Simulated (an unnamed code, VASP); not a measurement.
Given: the input of a run of the unnamed code on Nb2Si.

The input input.yaml:

```yaml
crystal:
  lattice:
    - [3.48018, 0.0, 0.0]
    - [-1.74009, 3.01393, 0.0]
    - [0.0, 0.0, 29.16017]
  atoms:
    - { symbol: Nb, position: [0.33333, 0.66667, 0.24465] }
    - { symbol: Nb, position: [0.66667, 0.33333, 0.33834] }
    - { symbol: Si, position: [0.0, 0.0, 0.29149] }
kpoints:
  mp_grid: { grid: [9, 9, 1] }
scf:
  occupations: { method: fermi_dirac, width: 0.05 }
hamiltonian:
  xc: pbe
  pseudopotentials: { kind: all_electron, lapw: { basis_error: 0.001 } }
output:
  forces: true
  stress: true
  eigenvalues: true
  populations: true
```

Potentials or basis: all-electron LAPW, scalar-relativistic.

Run with:

```console
$ dft run input.yaml --threads 4 --pin off --max-ram 14336MiB --backend cpu --events-out ev --progress --plain --runs-dir out
```

**Question.** Translate it to VASP 6.6.1. Potentials there: VASP PAW PBE potentials, release 64 (Nb_sv, Si).

**Answer.** As run (the cutoff follows the program's own potentials):

Contents of INCAR:

```
  PREC = Accurate
  ENCUT = 520
  EDIFF = 1E-7
  ISMEAR = -1
  SIGMA = 0.05
  LREAL = F
  LASPH = T
  NELM = 80
  ALGO = Normal
  ISIF = 2
  LWAVE = F
  LCHARG = T
  GGA = PE
  LELF = T
  LVHAR = T
  NBANDS = 22
```

KPOINTS

```
regular mesh
0
Gamma
  9 9 1
```

POSCAR

```
Nb2Si
1.0
    3.4801800000      0.0000000000      0.0000000000
   -1.7400900000      3.0139300000      0.0000000000
    0.0000000000      0.0000000000     29.1601700000
Nb Si
2 1
Direct
    0.3333300000      0.6666700000      0.2446500000
    0.6666700000      0.3333300000      0.3383400000
    0.0000000000      0.0000000000      0.2914900000
```

Potentials or basis: VASP PAW PBE potentials, release 64 (Nb_sv, Si).

Run with:

```console
$ cat potpaw_PBE.64/Nb_sv/POTCAR potpaw_PBE.64/Si/POTCAR > POTCAR
$ mpirun -np 1 vasp_std > vasp.out
```

Both were run:

|  | VASP | unnamed code | unnamed code less VASP |
| --- | --- | --- | --- |
| gap on the k mesh at the Fermi level (eV) | none | none | - |
| rms of the force components (eV/Å) | 0.006 | 0.003 | -0.0029 |

Atom by atom the forces differ by 0.003 eV/Å (rms over components). A gap of «none» marks a metal or a gap that the smearing closes. The unnamed code ran all-electron here, and VASP with PAW potentials.

Cost of the runs:

|  | unnamed code | VASP |
| --- | --- | --- |
| wall time | 32 s | not given |
| run on | 4 threads | 1 core |
| processor | Intel Xeon at 2.5 GHz (Skylake/Cascade Lake) | Intel Xeon 8259CL |
| launch command | `dft run input.yaml --threads 4 --pin off --max-ram 14336MiB --backend cpu --events-out ev --progress --plain --runs-dir out` | `mpirun -np 1 vasp_std > vasp.out` |

Each run was timed once on a shared host, so it is rough. A run may also have computed things that aren't shown. The unnamed code was a development build.
